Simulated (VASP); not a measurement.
# V2H (Fd-3m) in VASP: further runs

V2H is run at these levels: PBE; tasks: single point, relaxation of cell and atoms.

Program: VASP 6.6.1. These are calculated values, not measurements. Logs are shortened: lines on timing, memory, paths and dates and some standing lists are left out, and cuts for length are marked.

## 1. The cell of the first run

Symmetry: Fd-3m, No. 227, cubic system. Conventional cell: a = 6.795 Å, b = 6.795 Å, c = 6.795 Å, α = 90.00°, β = 90.00°, γ = 90.00°. Within 3.2 Å of V (site symmetry -3m) lie 6 V at 2.40 Å and 6 H at 2.82 Å. H (site symmetry -43m) has 12 V at 2.82 Å and 4 H at 2.94 Å within 3.7 Å.

## 2. Single point, PBE

INCAR reads:

```
SYSTEM = V2H
PREC     = Accurate       ! precision mode
ENCUT    = 520            ! plane-wave cutoff, eV
EDIFF    = 1E-6           ! SCF threshold, eV
ISMEAR   = 0              ! smearing method
SIGMA    = 0.1            ! smearing width, eV
LREAL    = .False.        ! projectors in reciprocal space
LASPH    = .True.         ! aspherical terms in the spheres
NELM     = 80             ! most SCF steps
ALGO     = Normal         ! electronic algorithm
ISIF     = 2              ! what is computed and relaxed
LWAVE    = .False.        ! write WAVECAR
LCHARG   = .False.        ! write CHGCAR
GGA      = PE             ! functional
NBANDS   = 36             ! bands
```

KPOINTS reads:

```
regular mesh
0
Gamma
  6 6 6
  0 0 0
```

POSCAR reads:

```
V2H
1.0
    0.0000000000      3.3972656083      3.3972656083
    3.3972656083      0.0000000000      3.3972656083
    3.3972656083      3.3972656083      0.0000000000
V H
4 2
Direct
    0.6250000000      0.6250000000      0.6250000000
    0.1250000000      0.6250000000      0.6250000000
    0.6250000000      0.6250000000      0.1250000000
    0.6250000000      0.1250000000      0.6250000000
    0.0000000000      0.0000000000      0.0000000000
    0.2500000000      0.2500000000      0.2500000000
```

Potentials or basis: VASP PAW PBE potentials, release 64 (V_sv, H).

The run is started by

```bash
$ cat potpaw_PBE.64/V_sv/POTCAR potpaw_PBE.64/H/POTCAR > POTCAR
$ mpirun -np 1 vasp_std > vasp.out
```

OUTCAR:

```text
SYSTEM = V2H
   PREC = Accurate
   ENCUT = 520
   EDIFF = 1E-6
   ISMEAR = 0
   LREAL = .False.
   LASPH = .True.
   NELM = 80
   ISIF = 2
   GGA = PE

 ion  position               nearest neighbor table
   1  0.625  0.625  0.625-   2 2.40   3 2.40   4 2.40   3 2.40   4 2.40   2 2.40
   2  0.125  0.625  0.625-   1 2.40   3 2.40   4 2.40   1 2.40   3 2.40   4 2.40
   3  0.625  0.625  0.125-   1 2.40   1 2.40   2 2.40   4 2.40   4 2.40   2 2.40
   4  0.625  0.125  0.625-   1 2.40   3 2.40   1 2.40   2 2.40   3 2.40   2 2.40
   5  0.000  0.000  0.000-
   6  0.250  0.250  0.250-

  LATTYP: Found a face centered cubic cell.
 ALAT       =     6.7945312166

  Lattice vectors:

 A1 = (   0.0000000000,   3.3972656083,   3.3972656083)
 A2 = (   3.3972656083,   0.0000000000,   3.3972656083)
 A3 = (   3.3972656083,   3.3972656083,   0.0000000000)

Analysis of symmetry for initial positions (statically):
=====================================================================
 Subroutine PRICEL returns:
 Original cell was already a primitive cell.

 Routine SETGRP: Setting up the symmetry group for a
 face centered cubic supercell.

 Subroutine GETGRP returns: Found 48 space group operations
 (whereof 24 operations were pure point group operations)
 out of a pool of 48 trial point group operations.

The static configuration has the point symmetry T_d .
 The point group associated with its full space group is O_h .

Analysis of symmetry for dynamics (positions and initial velocities):
=====================================================================
 Subroutine PRICEL returns:
 Original cell was already a primitive cell.

 Routine SETGRP: Setting up the symmetry group for a
 face centered cubic supercell.

 Subroutine GETGRP returns: Found 48 space group operations
 (whereof 24 operations were pure point group operations)
 out of a pool of 48 trial point group operations.

The dynamic configuration has the point symmetry T_d .
 The point group associated with its full space group is O_h .

 Subroutine INISYM returns: Found 48 space group operations
 (whereof 24 operations are pure point group operations),
 and found     1 'primitive' translations

----------------------------------------------------------------------------------------

                                     Primitive cell

  volume of cell :      78.4185

  direct lattice vectors                    reciprocal lattice vectors
     0.000000000  3.397265608  3.397265608    -0.147177188  0.147177188  0.147177188
     3.397265608  0.000000000  3.397265608     0.147177188 -0.147177188  0.147177188
[... 90 lines left out ...]
   ISIF   =      2    stress and relaxation
   ISYM   =      2    0-nonsym 1-usesym 2-fastsym
   POTIM  = 0.5000    time-step for ionic-motion
   TEBEG  =    0.0;   TEEND  =   0.0 temperature during run
   PSTRESS=    0.0 pullay stress
   NELECT =      54.0000    total number of electrons
   NUPDOWN=      -1.0000    fix difference up-down
   EMIN   =  10.00;   EMAX   =-10.00  energy-range for DOS
   EFERMI =   0.00;   METHOD = LEGACY
   ISMEAR =     0;   SIGMA  =   0.10  broadening in eV -4-tet -1-fermi 0-gaus
   EFERMI_NEDOS =   21; number of points for ismear=-14 and -15
   IALGO  =     38    algorithm
   IMIX   =      4    mixing-type and parameters
     AMIX     =   0.40;   BMIX     =  1.00
     AMIX_MAG =   1.60;   BMIX_MAG =  1.00
  volume/ion in A,a.u.               =      13.07        88.20
  Fermi-wavevector in a.u.,A,eV,Ry     =   1.445661  2.731904 28.435317  2.089937
  Thomas-Fermi vector in A             =   2.563818
   LORBIT       =      0    0 simple, 1 ext, 2 COOP (PROOUT), +10 PAW based schemes
   GGA     = PE    functional components
   LHFCALC =     F    Hartree Fock is set to
   AEXX    =    0.0000 exact exchange contribution
   IVDW    =     0    specifies the selected vdW correction
   LEPSILON=     F    determine dielectric tensor
   LRPA    =     F    only Hartree local field effects (RPA)
 non-spin polarized calculation
 Gauss-broadening in eV      SIGMA  =   0.10
  energy-cutoff  :      520.00
  volume of cell :       78.42
 maximum number of plane-waves:      2126
   NGX = 17   NGY = 17   NGZ = 17

 number of electron      54.0000034 magnetization

 Free energy of the ion-electron system (eV)
  ---------------------------------------------------
  ext. energy  EPLUGINS =         0.00000000
  ---------------------------------------------------
  free energy    TOTEN  =       -34.12699873 eV

  energy without entropy =      -34.09023949  energy(sigma->0) =      -34.10861911

 E-fermi :   6.3520     XC(G=0): -11.0474

 val. band max:        6.3462145743   @ k =   0.5000   0.3333   0.0000
 cond. band min:       6.3778700675   @ k =   0.5000   0.3333   0.0000
 fundamental gap:      0.0316554931
 Fermi energy:         6.3519797942

 k-point     1 :       0.0000    0.0000    0.0000
  band No.  band energies     occupation
      1     -57.6589      2.00000
      2     -57.2663      2.00000
      3     -57.2663      2.00000
      4     -57.2663      2.00000
      5     -32.4814      2.00000
      6     -31.7886      2.00000
[... 613 lines left out ...]
     35       8.4712      0.00000
     36       8.4712      0.00000

------------------------ aborting loop because EDIFF is reached ----------------------------------------

  FORCE on cell =-STRESS in cart. coord.  units (eV):
  Direction    XX          YY          ZZ          XY          YZ          ZX
  --------------------------------------------------------------------------------------
  -------------------------------------------------------------------------------------
  Total        0.2911437      0.2911437      0.2911437      0.0000000     -0.0000000      0.0000000
  in kB        5.9483902      5.9483902      5.9483902      0.0000000     -0.0000000      0.0000000
  external PRESSURE =       5.9483902 kB  Pullay stress =       0.0000000 kB

 VOLUME and BASIS-vectors are now :
 -----------------------------------------------------------------------------
  energy-cutoff  :      520.00
  volume of cell :       78.42
      direct lattice vectors                 reciprocal lattice vectors
     0.000000000  3.397265608  3.397265608    -0.147177188  0.147177188  0.147177188
     3.397265608  0.000000000  3.397265608     0.147177188 -0.147177188  0.147177188
     3.397265608  3.397265608  0.000000000     0.147177188  0.147177188 -0.147177188

 POSITION                                       TOTAL-FORCE (eV/Angst)
 -----------------------------------------------------------------------------------
      4.24658      4.24658      4.24658         0.000000      0.000000     -0.000000
      4.24658      2.54795      2.54795         0.000000      0.000000     -0.000000
      2.54795      2.54795      4.24658         0.000000      0.000000     -0.000000
      2.54795      4.24658      2.54795         0.000000      0.000000     -0.000000
      0.00000      0.00000      0.00000         0.000000      0.000000      0.000000
      1.69863      1.69863      1.69863        -0.000000     -0.000000     -0.000000
 -----------------------------------------------------------------------------------
    total drift:                                0.000000      0.000000      0.000000

  FREE ENERGIE OF THE ION-ELECTRON SYSTEM (eV)
  ---------------------------------------------------
  free  energy   TOTEN  =       -34.1269987264 eV

  energy  without entropy=      -34.0902394910  energy(sigma->0) =      -34.10861911
```

OSZICAR:

```text
N       E                     dE             d eps       ncg     rms          rms(c)
DAV:   1     0.813732039390E+03    0.81373E+03   -0.32465E+04  1152   0.164E+03
DAV:   2    -0.121193082261E+01   -0.81494E+03   -0.80077E+03  1156   0.570E+02
DAV:   3    -0.362338935962E+02   -0.35022E+02   -0.34101E+02  1564   0.136E+02
DAV:   4    -0.370001785734E+02   -0.76628E+00   -0.75935E+00  1404   0.187E+01
DAV:   5    -0.370162690460E+02   -0.16090E-01   -0.16030E-01  1424   0.283E+00    0.318E+01
DAV:   6    -0.344256473098E+02    0.25906E+01   -0.11628E+01  1372   0.266E+01    0.801E+00
DAV:   7    -0.341526647522E+02    0.27298E+00   -0.10914E+00  1456   0.631E+00    0.482E+00
DAV:   8    -0.341296006088E+02    0.23064E-01   -0.23337E-01  1420   0.323E+00    0.917E-01
DAV:   9    -0.341296469872E+02   -0.46378E-04   -0.44587E-02  1436   0.183E+00    0.465E-01
DAV:  10    -0.341269685084E+02    0.26785E-02   -0.82928E-03  1452   0.714E-01    0.625E-02
DAV:  11    -0.341270038733E+02   -0.35365E-04   -0.37147E-04  1420   0.137E-01    0.472E-02
DAV:  12    -0.341269997125E+02    0.41609E-05   -0.18375E-05  1484   0.285E-02    0.102E-02
DAV:  13    -0.341269987264E+02    0.98611E-06   -0.13390E-06   888   0.802E-03
   1 F= -.34126999E+02 E0= -.34108619E+02  d E =-.367592E-01
```

stdout:

```text
POSCAR found type information on POSCAR V H
 POSCAR found :  2 types and       6 ions
 scaLAPACK will be used
 LDA part: xc-table for (Slater+PW92), standard interpolation
 POSCAR, INCAR and KPOINTS ok, starting setup
 FFT: planning ... GRIDC
 FFT: planning ... GRID_SOFT
 FFT: planning ... GRID
 WAVECAR not read
 entering main loop
```

It took 54 s on 1 thread of Intel Xeon Platinum 8375C at 2.90GHz (Ice Lake), shared host; peak memory 0.2 GiB.

What came out:

| Item | Value |
| --- | --- |
| Free energy | -34.1270 eV |
| Pressure | 0.6 GPa |
| Band gap on the k mesh | zero (bands 27 and 28 overlap by 0.77 eV) |

Levels at points of the mesh, in eV from the Fermi level:
| k point | band 25 | band 26 | band 27 | band 28 | band 29 | band 30 |
| --- | --- | --- | --- | --- | --- | --- |
| (0.00, 0.00, 0.00) | -1.32 | -1.32 | -1.27 | 2.28 | 2.28 | 2.28 |
| (0.50, 0.00, 0.00) | -0.24 | -0.24 | -0.10 | 0.03 | 0.30 | 0.30 |
| (0.50, 0.50, 0.00) | -0.44 | -0.44 | 0.24 | 0.24 | 0.40 | 0.40 |

## 3. Relaxation of cell and atoms, PBE

This run uses another cell than the first one, of 9.57 Å³/atom.

INCAR reads:

```
SYSTEM = V2H
PREC = Accurate
ENCUT = 600
EDIFF = 1E-6
ISMEAR = 0
SIGMA = 0.1
LREAL = .FALSE.
LASPH = .TRUE.
NELM = 100
ALGO = Normal
ISIF = 3
LWAVE = .FALSE.
LCHARG = .FALSE.
GGA = PE
IBRION = 2
NSW = 90
EDIFFG = -0.04
```

KPOINTS reads:

```
Automatic mesh
0
G
  6 6 6
  0 0 0
```

POSCAR: that of step 2 with these lines changed.

```diff
@@ -2,5 +2,5 @@
 1.0
-    0.0000000000      3.3972656083      3.3972656083
-    3.3972656083      0.0000000000      3.3972656083
-    3.3972656083      3.3972656083      0.0000000000
+    0.0000000000      3.0619221592      3.0619221592
+    3.0619221592      0.0000000000      3.0619221592
+    3.0619221592      3.0619221592      0.0000000000
 V H
```

Potentials or basis: VASP PAW PBE potentials, release 64 (V_sv, H).

The run is started by

```bash
$ cat potpaw_PBE.64/V_sv/POTCAR potpaw_PBE.64/H/POTCAR > POTCAR
$ mpirun -np 1 vasp_std > vasp.out
```

It took 2.7 min on 1 thread of Intel Xeon Platinum 8375C at 2.90GHz (Ice Lake), shared host; peak memory 0.21 GiB.

Results (log left out):

```yaml
Free_energy: -34.1133 eV
Relaxed_volume: 13.13 Å³/atom
Relaxed_cell: a = 4.812 Å, b = 4.812 Å, c = 4.812 Å, α = 60.00°, β = 60.00°, γ = 60.00°
Space_group_after_relaxing_to_0.1_Å: Fd-3m (No. 227)
Energy_gained_by_relaxing: 437.1 meV/atom
Ionic_steps: 4
Pressure_after_relaxing: -0.1 GPa
Band_gap_on_the_k_mesh: zero (bands 27 and 28 overlap by 0.77 eV)
```

Step by step:
```csv
step,energy change (eV),largest force (eV/Å),pressure (GPa),volume (Å³)
1,0.0000,0.0000,50.75,57.41
2,-2.4327,0.0000,-7.40,86.46
3,-2.6213,0.0000,0.75,78.11
4,-2.6227,0.0000,-0.06,78.79
```

Final structure:
```
V H
1.0
     0.00000    3.40258    3.40258
     3.40258    0.00000    3.40258
     3.40258    3.40258    0.00000
V H
4 2
Cartesian
  4.2532 4.2532 4.2532
  4.2532 2.5519 2.5519
  2.5519 2.5519 4.2532
  2.5519 4.2532 2.5519
  3.4026 6.8052 3.4026
  1.7013 1.7013 1.7013
```

Levels at points of the mesh, in eV from the Fermi level:
```tsv
k point	band 24	band 25	band 26	band 27	band 28	band 29	band 30	band 31
(0.00, 0.00, 0.00)	-1.57	-1.31	-1.31	-1.27	2.26	2.26	2.26	2.54
(0.50, 0.00, 0.00)	-0.68	-0.24	-0.24	-0.10	0.03	0.30	0.30	0.88
(0.50, 0.50, 0.00)	-1.08	-0.44	-0.44	0.23	0.23	0.40	0.40	0.60
```

Caveat: the volume moved by over 15 % at a fixed basis, so the end points are rough.

The gap in the log of VASP goes by the Fermi energy; the results here count the filled bands.